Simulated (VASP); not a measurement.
The system is Te.

```
Te
1.0
     3.44206    0.00000    0.00000
    -1.72103    2.98092    0.00000
     0.00000    0.00000    5.62089
Te
2
Direct
  0.33333 0.66667 0.25000
  0.66667 0.33333 0.75000
```

This isn't the form of Te at room conditions, which is trigonal, of chains.

```yaml
Program: VASP 6.6.1
Task: relaxation of cell and atoms
Functional: revPBE
Potentials_or_basis: VASP PAW PBE potentials, release 64 (Te)
Cutoff: 600 eV
k_mesh: 11 × 11 × 6
Occupations: fermi-dirac, width 0.1 eV
Spin: no spin polarisation
```

At the start: pressure 0.0 GPa; volume 28.84 Å³/atom.

Task: How do energy, volume and symmetry change on relaxing?

Result: Over 22 steps the energy falls by 244.7 meV/atom and the volume is 32.21 Å³/atom (+11.7 %); space group P6_3/mmc (No. 194, to 0.1 Å) before and after.

The path:
```tsv
step	energy change (eV)	largest force (eV/Å)	pressure (GPa)	volume (Å³)
1	0.0000	0.0000	0.04	57.67
2	-0.0184	0.0000	-0.08	57.72
3	-0.1119	0.0000	0.17	57.72
4	-0.3366	0.0000	2.87	57.06
5	0.3068	0.0000	18.21	52.83
6	-0.3129	0.0000	8.05	55.81
7	-0.3608	0.0000	5.56	56.42
8	-0.3643	0.0000	5.56	56.51
9	-0.3735	0.0000	5.57	56.79
10	-0.3859	0.0000	5.61	57.34
11	-0.3856	0.0000	5.85	58.37
12	-0.4039	0.0000	5.20	58.98
13	-0.4467	0.0000	3.41	60.85
14	-0.4819	0.0000	0.49	64.70
15	-0.4820	0.0000	0.31	64.98
16	-0.4832	0.0000	0.30	64.93
17	-0.4860	0.0000	0.25	64.78
18	-0.4890	0.0000	0.14	64.48
19	-0.4893	0.0000	0.08	64.37
20	-0.4893	0.0000	0.07	64.35
21	-0.4893	0.0000	0.06	64.34
22	-0.4893	0.0000	0.02	64.41
```

Final structure:
```
Te
1.0
     4.10717    0.00000    0.00000
    -2.05358    3.55691    0.00000
     0.00000    0.00000    4.40902
Te
2
Cartesian
  0.0000 2.3713 1.1023
  2.0536 1.1856 3.3068
```

Caveat: a cell axis changed by over 15 % at a fixed basis, so the end point is rough; the PAW data sets were made with another functional, which shifts forces and pressure a little.

The revPBE cell relaxation behind this (2 atoms in its input) took 2.7 min of wall time on one MPI rank of Intel Xeon 6975P-C (Granite Rapids). Launch command: `mpirun -np 1 vasp_std > vasp.out`. The host was shared with other jobs, which can slow a run.
